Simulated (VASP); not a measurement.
# SbS (P-1) in VASP: single point with PBE

Aim: the single point of SbS with PBE.

Everything below comes from runs of VASP 6.6.1. Logs are shortened: lines on timing, memory, paths and dates and some standing lists are left out, and cuts for length are marked.

## 1. The cell of the first run

The typed cell holds 4 atoms: a = 3.869 Å, b = 5.008 Å, c = 10.362 Å, α = 83.91°, β = 87.94°, γ = 89.42°.

## 2. Single point, PBE

INCAR reads:

```
  PREC = Accurate
  ENCUT = 500
  EDIFF = 1E-6
  ISMEAR = 0
  SIGMA = 0.1
  LREAL = False
  LASPH = True
  NELM = 120
  ALGO = Normal
  ISIF = 2
  LWAVE = False
  LCHARG = False
  GGA = PE
  NBANDS = 19
  GGA_COMPAT = False
```

KPOINTS reads:

```
Automatic mesh
0
Gamma
  6 4 2
```

POSCAR reads:

```
SbS
1.0
    3.8694400000      0.0000000000      0.0000000000
    0.0508200000      5.0076330000      0.0000000000
    0.3726850000      1.0961060000     10.2975750000
Sb S
2 2
Direct
    0.2690680000      0.8076340000      0.4213060000
    0.7309320000      0.1923660000      0.5786940000
    0.7614900000      0.4245090000      0.3616560000
    0.2385100000      0.5754910000      0.6383440000
```

Potentials or basis: VASP PAW PBE potentials, release 64 (Sb, S).

Launch:

```sh
> cat potpaw_PBE.64/Sb/POTCAR potpaw_PBE.64/S/POTCAR > POTCAR
> mpirun -np 1 vasp_std > vasp.out
```

OUTCAR:

```text
PREC = Accurate
   ENCUT = 500
   EDIFF = 1E-6
   ISMEAR = 0
   LREAL = False
   LASPH = True
   NELM = 120
   ISIF = 2
   GGA = PE

 ion  position               nearest neighbor table
   1  0.269  0.808  0.421-   4 2.42   3 2.79   3 2.89   2 3.24   2 3.32
   2  0.731  0.192  0.579-   3 2.42   4 2.79   4 2.89   1 3.24   1 3.32
   3  0.761  0.425  0.362-   2 2.42   1 2.79   1 2.89
   4  0.239  0.575  0.638-   1 2.42   2 2.79   2 2.89

  LATTYP: Found a triclinic cell.
 ALAT       =    11.9781065760
 B/A-ratio  =     0.4180870186
 C/A-ratio  =     0.3230427093
 COS(alpha) =     0.0101479847
 COS(beta)  =     0.0353565897
 COS(gamma) =     0.5099071701

  Lattice vectors:

 A1 = (  -0.4235050000,  -6.1037390000, -10.2975750000)
 A2 = (  -0.0508200000,  -5.0076330000,   0.0000000000)
 A3 = (  -3.8694400000,   0.0000000000,   0.0000000000)

Analysis of symmetry for initial positions (statically):
=====================================================================
 Subroutine PRICEL returns:
 Original cell was already a primitive cell.

 Routine SETGRP: Setting up the symmetry group for a
 triclinic supercell.

 Subroutine GETGRP returns: Found  2 space group operations
 (whereof  2 operations were pure point group operations)
 out of a pool of  2 trial point group operations.

The static configuration has the point symmetry S_2 .

Analysis of symmetry for dynamics (positions and initial velocities):
=====================================================================
 Subroutine PRICEL returns:
 Original cell was already a primitive cell.

 Routine SETGRP: Setting up the symmetry group for a
 triclinic supercell.

 Subroutine GETGRP returns: Found  2 space group operations
 (whereof  2 operations were pure point group operations)
 out of a pool of  2 trial point group operations.

The dynamic configuration has the point symmetry S_2 .

 Subroutine INISYM returns: Found  2 space group operations
 (whereof  2 operations are pure point group operations),
 and found     1 'primitive' translations

----------------------------------------------------------------------------------------

                                     Primitive cell

  volume of cell :     199.5334

  direct lattice vectors                    reciprocal lattice vectors
     3.869440000  0.000000000  0.000000000     0.258435329 -0.002622733 -0.009073998
     0.050820000  5.007633000  0.000000000     0.000000000  0.199695145 -0.021256174
     0.372685000  1.096106000 10.297575000     0.000000000  0.000000000  0.097110242

  length of vectors
     3.869440000  5.007890867 10.362451127     0.258607880  0.200823246  0.097110242

  position of ions in fractional coordinates (direct lattice)
     0.269068000  0.807634000  0.421306000
     0.730932000  0.192366000  0.578694000
     0.761490000  0.424509000  0.361656000
     0.238510000  0.575491000  0.638344000

  ion indices of the primitive-cell ions
   primitive index   ion index
                 1           1
                 2           2
                 3           3
                 4           4

----------------------------------------------------------------------------------------

 KPOINTS: Automatic mesh

Automatic generation of k-mesh.
 Grid dimensions read from file:
 generate k-points for:    6    4    2

 Generating k-lattice:

  Cartesian coordinates                     Fractional coordinates (reciprocal lattice)
     0.043072555 -0.000437122 -0.001512333     0.166666667  0.000000000 -0.000000000
     0.000000000  0.049923786 -0.005314044     0.000000000  0.250000000 -0.000000000
     0.000000000  0.000000000  0.048555121     0.000000000  0.000000000  0.500000000

  Length of vectors
     0.043101313  0.050205811  0.048555121

  Shift w.r.t. Gamma in fractional coordinates (k-lattice)
     0.000000000  0.000000000  0.000000000

 Subroutine IBZKPT returns following result:
 ===========================================

 Found     28 irreducible k-points:

 Following reciprocal coordinates:
            Coordinates               Weight
  0.000000  0.000000  0.000000      1.000000
  0.166667 -0.000000 -0.000000      2.000000
  0.333333  0.000000 -0.000000      2.000000
  0.500000  0.000000 -0.000000      1.000000
  0.000000  0.250000 -0.000000      2.000000
  0.166667  0.250000 -0.000000      2.000000
[... 16 lines left out ...]
 -0.333333  0.250000  0.500000      2.000000
 -0.166667  0.250000  0.500000      2.000000
 [... further k-points ...]
   k-points           NKPTS =     28   k-points in BZ     NKDIM =     28   number of bands    NBANDS=     19
   number of dos      NEDOS =    301   number of ions     NIONS =      4
   total plane-waves  NPLWV =  89600
   dimension x,y,z NGX =    28 NGY =   40 NGZ =   80
   dimension x,y,z NGXF=    56 NGYF=   80 NGZF=  160
   ions per type =               2   2
   NGX,Y,Z   is equivalent  to a cutoff of  12.03, 13.28, 12.83 a.u.
   NGXF,Y,Z  is equivalent  to a cutoff of  24.06, 26.56, 25.67 a.u.
 SYSTEM =  unknown system
   PREC   = accura    normal or accurate (medium, high low for compatibility)
   ISTART =      0    job   : 0-new  1-cont  2-samecut
   ICHARG =      2    charge: 1-file 2-atom 10-const
   ISPIN  =      1    spin polarized calculation?
   LNONCOLLINEAR =      F non collinear calculations
   LSORBIT =      F    spin-orbit coupling
   LASPH  =      T    aspherical Exc in radial PAW
   ENCUT  =  500.0 eV  36.75 Ry    6.06 a.u.   7.05  9.13 18.89*2*pi/ulx,y,z
   NELM   =    120;   NELMIN=  2; NELMDL= -5     # of ELM steps
   EDIFF  = 0.1E-05   stopping-criterion for ELM
   LREAL  =      F    real-space projection
   EDIFFG = 0.1E-04   stopping-criterion for IOM
   NSW    =      0    number of steps for IOM
   IBRION =     -1    ionic relax: 0-MD 1-quasi-New 2-CG
   NFREE  =      0    steps in history (QN), initial steepest desc. (CG)
   ISIF   =      2    stress and relaxation
   ISYM   =      2    0-nonsym 1-usesym 2-fastsym
   POTIM  = 0.5000    time-step for ionic-motion
   TEBEG  =    0.0;   TEEND  =   0.0 temperature during run
   PSTRESS=    0.0 pullay stress
   NELECT =      22.0000    total number of electrons
   NUPDOWN=      -1.0000    fix difference up-down
   EMIN   =  10.00;   EMAX   =-10.00  energy-range for DOS
   EFERMI =   0.00;   METHOD = LEGACY
   ISMEAR =     0;   SIGMA  =   0.10  broadening in eV -4-tet -1-fermi 0-gaus
   EFERMI_NEDOS =   21; number of points for ismear=-14 and -15
   IALGO  =     38    algorithm
   IMIX   =      4    mixing-type and parameters
     AMIX     =   0.40;   BMIX     =  1.00
     AMIX_MAG =   1.60;   BMIX_MAG =  1.00
  volume/ion in A,a.u.               =      49.88       336.63
  Fermi-wavevector in a.u.,A,eV,Ry     =   0.785014  1.483461  8.384541  0.616246
  Thomas-Fermi vector in A             =   1.889263
   LORBIT       =      0    0 simple, 1 ext, 2 COOP (PROOUT), +10 PAW based schemes
   GGA     = PE    functional components
   LHFCALC =     F    Hartree Fock is set to
   AEXX    =    0.0000 exact exchange contribution
   IVDW    =     0    specifies the selected vdW correction
   LEPSILON=     F    determine dielectric tensor
   LRPA    =     F    only Hartree local field effects (RPA)
 non-spin polarized calculation
 Gauss-broadening in eV      SIGMA  =   0.10
  energy-cutoff  :      500.00
  volume of cell :      199.53
 maximum number of plane-waves:      5100
   NGX = 15   NGY = 19   NGZ = 37

 number of electron      22.0000002 magnetization

 Free energy of the ion-electron system (eV)
  ---------------------------------------------------
  ext. energy  EPLUGINS =         0.00000000
  ---------------------------------------------------
  free energy    TOTEN  =       -16.70105119 eV

  energy without entropy =      -16.69664736  energy(sigma->0) =      -16.69884928

 E-fermi :   1.0756     XC(G=0):  -5.7923

 val. band max:        1.0247664415   @ k =   0.0000   0.5000   0.5000
 cond. band min:       1.1567416584   @ k =   0.1667  -0.0000  -0.0000
 fundamental gap:      0.1319752169
 Fermi energy:         1.0755503932

 k-point     1 :       0.0000    0.0000    0.0000
  band No.  band energies     occupation
      1     -13.4672      2.00000
      2     -11.7349      2.00000
      3      -7.9567      2.00000
      4      -7.5773      2.00000
      5      -3.6465      2.00000
      6      -3.3290      2.00000
[... 11 lines left out ...]
     18       4.8466      0.00000
     19       7.2289      0.00000

 k-point     2 :       0.1667   -0.0000   -0.0000
  band No.  band energies     occupation
      1     -13.2948      2.00000
      2     -11.7246      2.00000
      3      -7.9745      2.00000
      4      -7.5602      2.00000
      5      -3.5374      2.00000
      6      -3.2126      2.00000
[... 11 lines left out ...]
     18       5.8555      0.00000
     19       7.0125      0.00000

 k-point     3 :       0.3333    0.0000   -0.0000
  band No.  band energies     occupation
      1     -12.8281      2.00000
      2     -11.8206      2.00000
      3      -8.0035      2.00000
      4      -7.6290      2.00000
      5      -3.4687      2.00000
      6      -3.2974      2.00000
[... 11 lines left out ...]
     18       6.3654      0.00000
     19       7.0341      0.00000

 k-point     4 :       0.5000    0.0000   -0.0000
  band No.  band energies     occupation
      1     -12.3099      2.00000
      2     -12.1576      2.00000
      3      -7.8913      2.00000
      4      -7.8422      2.00000
      5      -3.2354      2.00000
      6      -3.2168      2.00000
[... 407 lines left out ...]
     18       6.2540      0.00000
     19       7.6397      0.00000

 k-point    23 :      -0.3333    0.2500    0.5000
  band No.  band energies     occupation
      1     -12.7019      2.00000
      2     -11.8344      2.00000
      3      -8.4447      2.00000
      4      -7.2936      2.00000
      5      -4.2477      2.00000
      6      -3.4981      2.00000
[... 11 lines left out ...]
     18       6.7703      0.00000
     19       7.0788      0.00000

 k-point    24 :      -0.1667    0.2500    0.5000
  band No.  band energies     occupation
      1     -13.1358      2.00000
      2     -11.7524      2.00000
      3      -8.9097      2.00000
      4      -6.9553      2.00000
      5      -3.6667      2.00000
      6      -3.4481      2.00000
[... 11 lines left out ...]
     18       6.4542      0.00000
     19       7.1330      0.00000

 [... further k-points ...]

------------------------ aborting loop because EDIFF is reached ----------------------------------------

  FORCE on cell =-STRESS in cart. coord.  units (eV):
  Direction    XX          YY          ZZ          XY          YZ          ZX
  --------------------------------------------------------------------------------------
  -------------------------------------------------------------------------------------
  Total        0.1454477     -0.5244692     -0.0840764     -0.2370933     -0.3100859     -0.0798467
  in kB        1.1678897     -4.2112885     -0.6751016     -1.9037691     -2.4898719     -0.6411386
  external PRESSURE =      -1.2395001 kB  Pullay stress =       0.0000000 kB

 VOLUME and BASIS-vectors are now :
 -----------------------------------------------------------------------------
  energy-cutoff  :      500.00
  volume of cell :      199.53
      direct lattice vectors                 reciprocal lattice vectors
     3.869440000  0.000000000  0.000000000     0.258435329 -0.002622733 -0.009073998
     0.050820000  5.007633000  0.000000000     0.000000000  0.199695145 -0.021256174
     0.372685000  1.096106000 10.297575000     0.000000000  0.000000000  0.097110242

 POSITION                                       TOTAL-FORCE (eV/Angst)
 -----------------------------------------------------------------------------------
      1.23920      4.50613      4.33843        -0.061564     -0.009915     -0.064950
      3.05374      1.59761      5.95914         0.061564      0.009915      0.064950
      3.10290      2.52220      3.72418         0.062890      0.114036      0.058400
      1.19005      3.58154      6.57340        -0.062890     -0.114036     -0.058400
 -----------------------------------------------------------------------------------
    total drift:                               -0.000000     -0.000000     -0.000000

  FREE ENERGIE OF THE ION-ELECTRON SYSTEM (eV)
  ---------------------------------------------------
  free  energy   TOTEN  =       -16.7010511927 eV

  energy  without entropy=      -16.6966473634  energy(sigma->0) =      -16.69884928
```

Run time: 2.3 min. Hardware: 1 thread of Intel Xeon 8481C, shared host; peak memory 0.32 GiB.

What came out:

* Free energy: -16.7011 eV
* Pressure: -0.1 GPa
* Largest force: 0.143 eV/Å
* Band gap on the k mesh: zero (bands 11 and 12 overlap by 2.53 eV)

Forces in eV/Å, atoms in the order of the input:
```
Sb  -0.062 -0.010 -0.065
Sb   0.062  0.010  0.065
S    0.063  0.114  0.058
S   -0.063 -0.114 -0.058
```

Stress tensor (GPa, compression positive):
```
 0.12 -0.19 -0.06
-0.19 -0.42 -0.25
-0.06 -0.25 -0.07
```

Caveat: spin-orbit coupling is left out, which moves the levels of the heavy elements.

The gap in the log of VASP goes by the Fermi energy; the results here count the filled bands.